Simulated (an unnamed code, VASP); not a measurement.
One calculation of HfO2, two programs

File POSCAR:

```
HfO2
1.0
   -3.5768243314      0.0000000000      0.0000000000
    0.0000000000     -3.5768243314      0.0000000000
   -0.3576824331      0.0000000000     10.4053479013
Hf O
4 8
Direct
    0.4049050000      0.5000000000      0.9509500000
    0.4549050000      0.5000000000      0.4509500000
    0.9299050000      1.0000000000      0.7009500000
    0.9799050000      1.0000000000      0.2009500000
    0.9950968232      0.5000000000      0.0490317675
    0.9450968232      0.5000000000      0.5490317675
    0.4897131768      0.0000000000      0.1028682325
    0.4397131767      0.0000000000      0.6028682325
    0.4147131767      1.0000000000      0.8528682325
    0.4647131768      1.0000000000      0.3528682325
   -0.0799031767      0.5000000000      0.7990317675
   -0.0299031767      0.5000000000      0.2990317675
```

File INCAR.step1:

```
PREC     = Accurate       # precision mode
ENCUT    = 520            # plane-wave cutoff, eV
ISMEAR   = 0              # smearing method
SIGMA    = 0.05           # smearing width, eV
LREAL    = False          # projectors in reciprocal space
LASPH    = True           # aspherical terms in the spheres
NELM     = 80             # most SCF steps
NBANDS   = 56             # bands
GGA      = PE             # functional
ALGO     = Normal         # electronic algorithm
EDIFF    = 1E-4           # SCF threshold, eV
LWAVE    = True           # write WAVECAR
LCHARG   = False          # write CHGCAR
```

The input INCAR.step2:

```
PREC     = Accurate       # precision mode
ENCUT    = 520            # plane-wave cutoff, eV
EDIFF    = 1E-6           # SCF threshold, eV
ISMEAR   = 0              # smearing method
SIGMA    = 0.05           # smearing width, eV
LREAL    = False          # projectors in reciprocal space
LASPH    = True           # aspherical terms in the spheres
NELM     = 80             # most SCF steps
ALGO     = Normal         # electronic algorithm
ISIF     = 2              # what is computed and relaxed
LWAVE    = False          # write WAVECAR
LCHARG   = True           # write CHGCAR
METAGGA  = R2SCAN         # meta-GGA
LMIXTAU  = True         
LELF     = True           # ELF
LVHAR    = True         
NBANDS   = 56             # bands
ISTART   = 1
```

The input KPOINTS:

```
regular mesh
0
Gamma
  6 6 3
```

Input for the unnamed code:

```yaml
crystal:
  lattice:
    - [-3.5768243314, 0.0, 0.0]
    - [0.0, -3.5768243314, 0.0]
    - [-0.3576824331, 0.0, 10.4053479013]
  atoms:
    - { symbol: Hf, position: [0.404905, 0.5, 0.95095] }
    - { symbol: Hf, position: [0.454905, 0.5, 0.45095] }
    - { symbol: Hf, position: [0.929905, 1.0, 0.70095] }
    - { symbol: Hf, position: [0.979905, 1.0, 0.20095] }
    - { symbol: O, position: [0.9950968232, 0.5, 0.0490317675] }
    - { symbol: O, position: [0.9450968232, 0.5, 0.5490317675] }
    - { symbol: O, position: [0.4897131768, 0.0, 0.1028682325] }
    - { symbol: O, position: [0.4397131767, 0.0, 0.6028682325] }
    - { symbol: O, position: [0.4147131767, 1.0, 0.8528682325] }
    - { symbol: O, position: [0.4647131768, 1.0, 0.3528682325] }
    - { symbol: O, position: [-0.0799031767, 0.5, 0.7990317675] }
    - { symbol: O, position: [-0.0299031767, 0.5, 0.2990317675] }
basis:
  ecutwfc: 500
kpoints:
  mp_grid: { grid: [6, 6, 3] }
hamiltonian:
  xc: r2scan
scf:
  occupations: { method: gaussian, width: 0.05 }
output:
  forces: true
  stress: true
  eigenvalues: true
```

Alike in both runs: task single point; functional r2SCAN; k mesh 6 × 6 × 3; occupations gaussian, width 0.05 eV; no spin polarisation.

|  | VASP | unnamed code |
| --- | --- | --- |
| version | VASP 6.6.1 | unnamed code |
| potentials or method | VASP PAW PBE potentials, release 64 (Hf_pv, O) | scalar-relativistic, plane waves, PAW |
| plane-wave cutoff (eV) | 520 | 500 |
| valence electrons in the cell | 88 | 152 |

```tsv
	VASP	unnamed code	unnamed code less VASP
gap on the k mesh at the Fermi level (eV)	5.13	5.15	+0.015
least direct gap on the mesh (eV)	5.13	5.15	+0.015
pressure (GPa)	1.2	4.6	+3.41
traceless stress, the component that is largest in VASP (GPa)	8.99	9.05	+0.056
rms of the force components (eV/Å)	1.634	1.633	-0.0013
```

VASP's potentials were made for PBE, not for r2SCAN. Atom by atom the forces differ by 0.032 eV/Å (rms over components). VASP's potentials hold 88 valence electrons a cell and the unnamed code's 152, so a difference there can come from the potentials and not from the codes.

Spin-orbit coupling is off throughout.

Time and hardware:

- unnamed code: 34 s of wall time on 2 threads of a virtual AMD Turin (Zen 5), started by `dft run input.yaml --threads 2 --pin off --max-ram 5120MiB --backend cpu --events-out ev --progress --plain --runs-dir out`.

Each run was timed once on a shared host, so it is rough. A run may also have computed things that aren't shown. The unnamed code was a development build. These times show the scale of the cost.
